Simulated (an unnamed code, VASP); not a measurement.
W in VASP and in the unnamed code

```
W
1.0
    -1.60084    1.60084    1.60084
     1.60084   -1.60084    1.60084
     1.60084    1.60084   -1.60084
W
1
Direct
  0.00000 0.00000 0.00000
```

Change from the starting cell: strain +0.015 along x and y, +0.015 along z, atoms carried along.

Alike in both runs: task single point; functional PBEsol; k mesh 26 × 26 × 26; occupations gaussian, width 0.15 eV; no spin polarisation.

|  | VASP | unnamed code |
| --- | --- | --- |
| version | VASP 6.6.1 | unnamed code |
| potentials or method | VASP PAW PBE potentials, release 64 (W_sv) | scalar-relativistic, plane waves, PAW |
| plane-wave cutoff (eV) | 520 | 420 |
| valence electrons in the cell | 14 | 14 |

VASP gave:

* gap on the k mesh at the Fermi level (eV): none
* pressure (GPa): -12.7

What did the unnamed code give for the same quantities?

gap on the k mesh at the Fermi level (eV): none; pressure (GPa): -13.2.

VASP's potentials were made for PBE, not for PBEsol. A gap of «none» marks a metal or a gap that the smearing closes. The functional is the same, so the differences come from potentials, cutoffs and numerics.

Spin-orbit coupling is off throughout.

Time and hardware:

- unnamed code: 7.7 s of wall time on 2 threads of an Intel Xeon at 2.5 GHz (Skylake/Cascade Lake), started by `dft run input.yaml --threads 2 --pin off --max-ram 5120MiB --backend cpu --events-out ev --progress --plain --runs-dir out`.

Each run was timed once on a host shared with other jobs, which can slow it. A time includes anything else that the run computed. The unnamed code was a development build. These times show the scale of the cost.
